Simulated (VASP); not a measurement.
Set up this calculation in VASP 6.6.1, as the native input.

```
Task                   : single point
Functional             : PBE
Potentials or basis    : VASP PAW PBE potentials, release 64 (Ca_sv, F)
Cutoff                 : 600 eV
k mesh                 : 8 × 8 × 8
Occupations            : gaussian, width 0.05 eV
Spin                   : no spin polarisation
Dipole correction      : no
Further INCAR settings : ALGO = Normal; EDIFF = 1e-06; NBANDS = 19
```

The structure of CaF2 lies in POSCAR:

```
CaF2
1.0
    0.0000000000      2.7552183365      2.6725617864
    2.7552183365      0.0000000000      2.6725617864
    2.7552183365      2.7552183365      0.0000000000
Ca F
1 2
Direct
    0.0000000000      0.0000000000      0.0000000000
    0.2500000000      0.2500000000      0.2500000000
    0.7500000000      0.7500000000      0.7500000000
```

This cell differs from its parent crystal: strain -0.0300 x Voigt [0, 0, 1, 0, 0, 0].

These files were run (other wordings do the same):

INCAR

```
SYSTEM = CaF2
PREC = Accurate
ENCUT = 600
EDIFF = 1E-6
ISMEAR = 0
SIGMA = 0.05
LREAL = .FALSE.
LASPH = .TRUE.
NELM = 120
ALGO = Normal
ISIF = 2
LWAVE = .FALSE.
LCHARG = .TRUE.
GGA = PE
LELF = .TRUE.
LVHAR = .TRUE.
NBANDS = 19
GGA_COMPAT = .FALSE.
```

KPOINTS

```
regular mesh
0
G
  8 8 8
  0 0 0
```

Potentials or basis: VASP PAW PBE potentials, release 64 (Ca_sv, F).

Command:

```sh
$ cat potpaw_PBE.64/Ca_sv/POTCAR potpaw_PBE.64/F/POTCAR > POTCAR
$ mpirun -np 1 vasp_std > vasp.out
```

Results of the run:

* Pressure: 2.8 GPa
* Band gap on the k mesh: 7.17 eV (least direct gap 7.40 eV)

Caveat: the cell differs from its parent crystal (strain -0.0300 x Voigt [0, 0, 1, 0, 0, 0]).

Wall time 74 s on 1 thread of Intel Xeon 8259CL, with other jobs on the host, peak memory 0.21 GiB.
